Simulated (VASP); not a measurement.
The system is CdS.

```xyz
2
Lattice="4.2612 0.0000 0.0000 -2.1306 3.6903 0.0000 0.0000 0.0000 5.8042" Properties=species:S:1:pos:R:3 pbc="T T T"
Cd    0.0000    0.0000    2.5694
S     2.1306    1.2301    2.5208
```

Base run:

- Program: VASP 6.6.1
- Functional: BLYP
- Potentials or basis: VASP PAW PBE potentials, release 64 (Cd, S)
- Cutoff: 500 eV
- k mesh: 6 × 6 × 4
- Occupations: gaussian, width 0.01 eV
- Spin: no spin polarisation

Its results: band gap on the k mesh 1.37 eV; pressure 1.3 GPa; largest force 0.012 eV/Å.

**Question.** The run is repeated on the same cell with these changes: functional from BLYP to r2SCAN; cutoff from 500 eV to 550 eV. What comes out?

**Answer.** Band gap on the k mesh 1.90 eV; pressure -0.7 GPa; largest force 0.013 eV/Å.

Caveats: the PAW data sets were made with another functional, which shifts forces and pressure a little.

A k mesh can miss the band edges.

Wall-clock times with 2 atoms in the input: BLYP single point, 40 s; r2SCAN single point, 2.6 min. They ran on one MPI rank of AMD EPYC 7R43 (Zen 3). The times give a sense of scale, and aren't a controlled comparison. The hosts were shared with other jobs, which can slow a run.
